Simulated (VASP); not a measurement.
# TaSe2 in VASP: a series of runs

TaSe2 is run at these levels: PBE; tasks: single point.

Program: VASP 6.6.1. These are calculated values, not measurements. Logs are shortened: lines on timing, memory, paths and dates and some standing lists are left out, and cuts for length are marked.

## (1) The cell of the first run

The cell holds a slab with vacuum, 3 atoms: a = 3.437 Å, b = 3.437 Å, c = 26.719 Å, α = 90.00°, β = 90.00°, γ = 120.00°.

## (2) Single point, PBE

The input, INCAR:

```
SYSTEM = TaSe2
ALGO = Normal ; DIPOL = 0.5 0.5 0.500
EDIFF = 1E-6 ; ENCUT = 400
GGA = PE ; GGA_COMPAT = .False.
IDIPOL = 3 ; ISIF = 2
ISMEAR = 0 ; LASPH = .True.
LCHARG = .False. ; LDIPOL = .True.
LREAL = .False. ; LWAVE = .False.
NBANDS = 18 ; NELM = 120
NELMDL = -8 ; PREC = Accurate
SIGMA = 0.05
```

The input, KPOINTS:

```
k-points
0
Gamma
  12 12 1
  0 0 0
```

The input, POSCAR:

```
TaSe2
1.0
    3.4372205340      0.0000000000      0.0000000000
   -1.7186102670      2.9767203010      0.0000000000
    0.0000000000      0.0000000000     26.7193582510
Se Ta
2 1
Direct
    0.6666666667      0.3333333333      0.4371302429
    0.6666666667      0.3333333333      0.5628697571
    0.3333333333      0.6666666667      0.5000000000
```

Potentials or basis: VASP PAW PBE potentials, release 64 (Se, Ta_pv).

Launch:

```console
cat potpaw_PBE.64/Se/POTCAR potpaw_PBE.64/Ta_pv/POTCAR > POTCAR
mpirun -np 1 vasp_std > vasp.out
```

OUTCAR:

```text
SYSTEM = TaSe2
   EDIFF = 1E-6
   ENCUT = 400
   GGA = PE
   ISIF = 2
   ISMEAR = 0
   LASPH = .True.
   LREAL = .False.
   NELM = 120
   NELMDL = -8
   PREC = Accurate

 ion  position               nearest neighbor table
   1  0.667  0.333  0.437-   3 2.60   3 2.60   3 2.60
   2  0.667  0.333  0.563-   3 2.60   3 2.60   3 2.60
   3  0.333  0.667  0.500-   1 2.60   2 2.60   1 2.60   2 2.60   1 2.60   2 2.60

  LATTYP: Found a hexagonal cell.
 ALAT       =     3.4372205340
 C/A-ratio  =     7.7735362007

  Lattice vectors:

 A1 = (   3.4372205340,   0.0000000000,   0.0000000000)
 A2 = (  -1.7186102670,   2.9767203010,   0.0000000000)
 A3 = (   0.0000000000,   0.0000000000,  26.7193582510)

Analysis of symmetry for initial positions (statically):
=====================================================================
 Subroutine PRICEL returns:
 Original cell was already a primitive cell.

 Routine SETGRP: Setting up the symmetry group for a
 hexagonal supercell.

 Subroutine GETGRP returns: Found 12 space group operations
 (whereof 12 operations were pure point group operations)
 out of a pool of 24 trial point group operations.

The static configuration has the point symmetry D_3h.

Analysis of symmetry for dynamics (positions and initial velocities):
=====================================================================
 Subroutine PRICEL returns:
 Original cell was already a primitive cell.

 Routine SETGRP: Setting up the symmetry group for a
 hexagonal supercell.

 Subroutine GETGRP returns: Found 12 space group operations
 (whereof 12 operations were pure point group operations)
 out of a pool of 24 trial point group operations.

The dynamic configuration has the point symmetry D_3h.

 Subroutine INISYM returns: Found 12 space group operations
 (whereof 12 operations are pure point group operations),
 and found     1 'primitive' translations

----------------------------------------------------------------------------------------

                                     Primitive cell

  volume of cell :     273.3830

  direct lattice vectors                    reciprocal lattice vectors
     3.437220534  0.000000000  0.000000000     0.290932744  0.167970098  0.000000000
    -1.718610267  2.976720301  0.000000000     0.000000000  0.335940196  0.000000000
     0.000000000  0.000000000 26.719358251     0.000000000  0.000000000  0.037426049

  length of vectors
     3.437220534  3.437220534 26.719358251     0.335940196  0.335940196  0.037426049

  position of ions in fractional coordinates (direct lattice)
     0.666666667  0.333333333  0.437130243
     0.666666667  0.333333333  0.562869757
     0.333333333  0.666666667  0.500000000

  ion indices of the primitive-cell ions
   primitive index   ion index
                 1           1
                 2           2
                 3           3

----------------------------------------------------------------------------------------

 KPOINTS: k-points

Automatic generation of k-mesh.
 Grid dimensions read from file:
 generate k-points for:   12   12    1

 Generating k-lattice:

  Cartesian coordinates                     Fractional coordinates (reciprocal lattice)
     0.024244395  0.013997508  0.000000000     0.083333333  0.000000000  0.000000000
     0.000000000  0.027995016  0.000000000     0.000000000  0.083333333  0.000000000
     0.000000000  0.000000000  0.037426049     0.000000000  0.000000000  1.000000000

  Length of vectors
     0.027995016  0.027995016  0.037426049

  Shift w.r.t. Gamma in fractional coordinates (k-lattice)
     0.000000000  0.000000000  0.000000000

 Subroutine IBZKPT returns following result:
 ===========================================

 Found     19 irreducible k-points:

 Following reciprocal coordinates:
            Coordinates               Weight
  0.000000  0.000000  0.000000      1.000000
  0.083333 -0.000000  0.000000      6.000000
  0.166667 -0.000000  0.000000      6.000000
  0.250000  0.000000  0.000000      6.000000
  0.333333 -0.000000  0.000000      6.000000
  0.416667  0.000000  0.000000      6.000000
[... 11 lines left out ...]
  0.333333  0.250000  0.000000     12.000000
  0.333333  0.333333  0.000000      2.000000
   k-points           NKPTS =     19   k-points in BZ     NKDIM =     19   number of bands    NBANDS=     18
   number of dos      NEDOS =    301   number of ions     NIONS =      3
   total plane-waves  NPLWV = 103680
   dimension x,y,z NGX =    24 NGY =   24 NGZ =  180
   dimension x,y,z NGXF=    48 NGYF=   48 NGZF=  360
   ions per type =               2   1
   NGX,Y,Z   is equivalent  to a cutoff of  11.61, 11.61, 11.20 a.u.
   NGXF,Y,Z  is equivalent  to a cutoff of  23.22, 23.22, 22.40 a.u.
 SYSTEM =  TaSe2
   PREC   = accura    normal or accurate (medium, high low for compatibility)
   ISTART =      0    job   : 0-new  1-cont  2-samecut
   ICHARG =      2    charge: 1-file 2-atom 10-const
   ISPIN  =      1    spin polarized calculation?
   LNONCOLLINEAR =      F non collinear calculations
   LSORBIT =      F    spin-orbit coupling
   LASPH  =      T    aspherical Exc in radial PAW
   ENCUT  =  400.0 eV  29.40 Ry    5.42 a.u.   5.61  5.61 43.57*2*pi/ulx,y,z
   NELM   =    120;   NELMIN=  2; NELMDL= -8     # of ELM steps
   EDIFF  = 0.1E-05   stopping-criterion for ELM
   LREAL  =      F    real-space projection
   EDIFFG = 0.1E-04   stopping-criterion for IOM
   NSW    =      0    number of steps for IOM
   IBRION =     -1    ionic relax: 0-MD 1-quasi-New 2-CG
   NFREE  =      0    steps in history (QN), initial steepest desc. (CG)
   ISIF   =      2    stress and relaxation
   ISYM   =      2    0-nonsym 1-usesym 2-fastsym
   POTIM  = 0.5000    time-step for ionic-motion
   TEBEG  =    0.0;   TEEND  =   0.0 temperature during run
   PSTRESS=    0.0 pullay stress
   NELECT =      23.0000    total number of electrons
   NUPDOWN=      -1.0000    fix difference up-down
   EMIN   =  10.00;   EMAX   =-10.00  energy-range for DOS
   EFERMI =   0.00;   METHOD = LEGACY
   ISMEAR =     0;   SIGMA  =   0.05  broadening in eV -4-tet -1-fermi 0-gaus
   EFERMI_NEDOS =   21; number of points for ismear=-14 and -15
   IALGO  =     38    algorithm
   IMIX   =      4    mixing-type and parameters
     AMIX     =   0.40;   BMIX     =  1.00
     AMIX_MAG =   1.60;   BMIX_MAG =  1.00
  volume/ion in A,a.u.               =      91.13       614.96
  Fermi-wavevector in a.u.,A,eV,Ry     =   0.717343  1.355582  7.001302  0.514581
  Thomas-Fermi vector in A             =   1.805998
   LORBIT       =      0    0 simple, 1 ext, 2 COOP (PROOUT), +10 PAW based schemes
   GGA     = PE    functional components
   LHFCALC =     F    Hartree Fock is set to
   AEXX    =    0.0000 exact exchange contribution
   IVDW    =     0    specifies the selected vdW correction
   LEPSILON=     F    determine dielectric tensor
   LRPA    =     F    only Hartree local field effects (RPA)
 non-spin polarized calculation
 Gauss-broadening in eV      SIGMA  =   0.05
  energy-cutoff  :      400.00
  volume of cell :      273.38
 maximum number of plane-waves:      5031
 NGX is ok and might be reduce to    24
   NGX = 11   NGY = 11   NGZ = 87

 dipolmoment           0.000000      0.000000      0.000000 electrons x Angstroem

 number of electron      22.9999991 magnetization

 dipolmoment           0.000000      0.000000     -0.000000 electrons x Angstroem

 Free energy of the ion-electron system (eV)
  ---------------------------------------------------
  ext. energy  EPLUGINS =         0.00000000
  ---------------------------------------------------
  free energy    TOTEN  =       -21.24707015 eV

  energy without entropy =      -21.24466596  energy(sigma->0) =      -21.24586806

 E-fermi :  -3.1122     XC(G=0):  -2.8803

 val. band max:       -3.1475325962   @ k =   0.2500   0.1667   0.0000
 cond. band min:      -2.9951027372   @ k =   0.3333   0.1667   0.0000
 fundamental gap:      0.1524298590
 Fermi energy:        -3.1121883169

 k-point     1 :       0.0000    0.0000    0.0000
  band No.  band energies     occupation
      1     -37.6932      2.00000
      2     -37.6232      2.00000
      3     -37.6232      2.00000
      4     -17.1539      2.00000
      5     -15.9517      2.00000
      6      -8.5763      2.00000
[... 10 lines left out ...]
     17       1.0987      0.00000
     18       1.9508      0.00000

 k-point     2 :       0.0833   -0.0000    0.0000
  band No.  band energies     occupation
      1     -37.6903      2.00000
      2     -37.6376      2.00000
      3     -37.6265      2.00000
      4     -17.0650      2.00000
      5     -15.9127      2.00000
      6      -8.4576      2.00000
[... 10 lines left out ...]
     17       1.5662      0.00000
     18       2.0839      0.00000

 k-point     3 :       0.1667   -0.0000    0.0000
  band No.  band energies     occupation
      1     -37.6825      2.00000
      2     -37.6768      2.00000
      3     -37.6356      2.00000
      4     -16.8120      2.00000
      5     -15.8018      2.00000
      6      -8.1270      2.00000
[... 10 lines left out ...]
     17       2.1834      0.00000
     18       2.4452      0.00000

 k-point     4 :       0.2500    0.0000    0.0000
  band No.  band energies     occupation
      1     -37.7298      2.00000
      2     -37.6718      2.00000
      3     -37.6480      2.00000
      4     -16.4378      2.00000
      5     -15.6391      2.00000
      6      -7.7097      2.00000
[... 270 lines left out ...]
      4     -15.5594      2.00000
      5     -15.2561      2.00000
      6      -7.9351      2.00000
[... 10 lines left out ...]
     17       3.3293      0.00000
     18       4.3510      0.00000

 k-point    18 :       0.3333    0.2500    0.0000
  band No.  band energies     occupation
      1     -37.7981      2.00000
      2     -37.7333      2.00000
      3     -37.6464      2.00000
      4     -15.3738      2.00000
      5     -15.1743      2.00000
      6      -7.9544      2.00000
[... 10 lines left out ...]
     17       2.8722      0.00000
     18       4.1610      0.00000

 k-point    19 :       0.3333    0.3333    0.0000
  band No.  band energies     occupation
      1     -37.7827      2.00000
      2     -37.7575      2.00000
      3     -37.6450      2.00000
      4     -15.3070      2.00000
      5     -15.1423      2.00000
      6      -7.7104      2.00000
[... 10 lines left out ...]
     17       3.1012      0.00000
     18       3.5586      0.00000

------------------------ aborting loop because EDIFF is reached ----------------------------------------

 vacuum level on the upper side and lower side of the slab       (xc-potential included)        -0.008        -0.008

  FORCE on cell =-STRESS in cart. coord.  units (eV):
  Direction    XX          YY          ZZ          XY          YZ          ZX
  --------------------------------------------------------------------------------------
  -------------------------------------------------------------------------------------
  Total        1.0473818      1.0473818      0.4319653      0.0000000      0.0000000      0.0000000
  in kB        6.1382440      6.1382440      2.5315588      0.0000000      0.0000000      0.0000000
  external PRESSURE =       4.9360156 kB  Pullay stress =       0.0000000 kB

 VOLUME and BASIS-vectors are now :
 -----------------------------------------------------------------------------
  energy-cutoff  :      400.00
  volume of cell :      273.38
      direct lattice vectors                 reciprocal lattice vectors
     3.437220534  0.000000000  0.000000000     0.290932744  0.167970098  0.000000000
    -1.718610267  2.976720301  0.000000000     0.000000000  0.335940196  0.000000000
     0.000000000  0.000000000 26.719358251     0.000000000  0.000000000  0.037426049

 POSITION                                       TOTAL-FORCE (eV/Angst)
 -----------------------------------------------------------------------------------
      1.71861      0.99224     11.67984         0.000000     -0.000000     -0.135774
      1.71861      0.99224     15.03952         0.000000      0.000000      0.135774
     -0.00000      1.98448     13.35968        -0.000000     -0.000000      0.000000
 -----------------------------------------------------------------------------------
    total drift:                                0.000000     -0.000000     -0.000000

  FREE ENERGIE OF THE ION-ELECTRON SYSTEM (eV)
  ---------------------------------------------------
  free  energy   TOTEN  =       -21.2470701501 eV

  energy  without entropy=      -21.2446659614  energy(sigma->0) =      -21.24586806

 vacuum level on the upper side and lower side of the slab         2.261         2.261
```

Run time: 96 s. Hardware: 1 thread of Intel Xeon 8481C, shared host; peak memory 0.34 GiB.

What came out:

```yaml
Free_energy: -21.2471 eV
Largest_force: 0.136 eV/Å
Band_gap_on_the_k_mesh: zero (an odd number of electrons rules out a gap without spin polarisation)
```

Forces in eV/Å, atoms in the order of the input:
```
Se   0.000  0.000 -0.136
Se   0.000  0.000  0.136
Ta   0.000  0.000  0.000
```

Levels at points of the mesh, in eV from the Fermi level:
```csv
k point,band 9,band 10,band 11,band 12,band 13,band 14
"(0.00, 0.00, 0.00)",-1.61,-0.79,-0.79,0.67,3.28,3.28
"(0.50, 0.00, 0.00)",-2.45,-1.55,-0.83,-0.34,3.23,3.56
```

Caveat: spin-orbit coupling is left out, which moves the levels of the heavy elements; an odd number of electrons without spin polarisation forces a metal; a magnetic or distorted state may lie lower.

## (3) Single point, PBE

This run uses another cell than the first one.

The input, INCAR:

```
ALGO = Normal
DIPOL = 0.5 0.5 0.438
EDIFF = 1E-6
ENCUT = 400
GGA = PE
GGA_COMPAT = F
IDIPOL = 3
ISIF = 2
ISMEAR = 0
LASPH = T
LCHARG = F
LDIPOL = T
LREAL = F
LWAVE = F
NBANDS = 18
NELM = 120
NELMDL = -8
PREC = Accurate
SIGMA = 0.05
```

The input, KPOINTS:

```
k-points
0
Gamma
  12 12 1
```

The input, POSCAR:

```
TaSe2
1.0
    3.4712381462      0.0000000000      0.0000000000
   -1.7356190731      3.0061804172      0.0000000000
    0.0000000000      0.0000000000     30.4605511623
Se Ta
2 1
Direct
    0.6666666667      0.3333333333      0.3825909892
    0.6666666667      0.3333333333      0.4926270878
    0.3333333333      0.6666666667      0.4376058200
```

Potentials or basis: VASP PAW PBE potentials, release 64 (Se, Ta_pv).

Launch:

```console
cat potpaw_PBE.64/Se/POTCAR potpaw_PBE.64/Ta_pv/POTCAR > POTCAR
mpirun -np 1 vasp_std > vasp.out
```

It took 3.7 min on 1 thread of Intel Xeon 8481C, shared host; peak memory 0.34 GiB.

The run converged. Its results:

```yaml
Free_energy: -21.2578 eV
Largest_force: 0.032 eV/Å
Band_gap_on_the_k_mesh: zero (an odd number of electrons rules out a gap without spin polarisation)
```

Forces on the atoms (eV/Å):
```
Se   0.000  0.000 -0.032
Se   0.000  0.000  0.032
Ta   0.000  0.000  0.000
```

Levels at points of the mesh, in eV from the Fermi level:
```
           k point  band 9  band 10  band 11  band 12  band 13  band 14
(0.00, 0.00, 0.00)   -1.53    -0.86    -0.86     0.72     3.19     3.19
(0.50, 0.00, 0.00)   -2.46    -1.49    -0.91    -0.32     3.10     3.43
```

Caveat: spin-orbit coupling is left out, which moves the levels of the heavy elements; an odd number of electrons without spin polarisation forces a metal; a magnetic or distorted state may lie lower.

The gap in the log of VASP goes by the Fermi energy; the results here count the filled bands.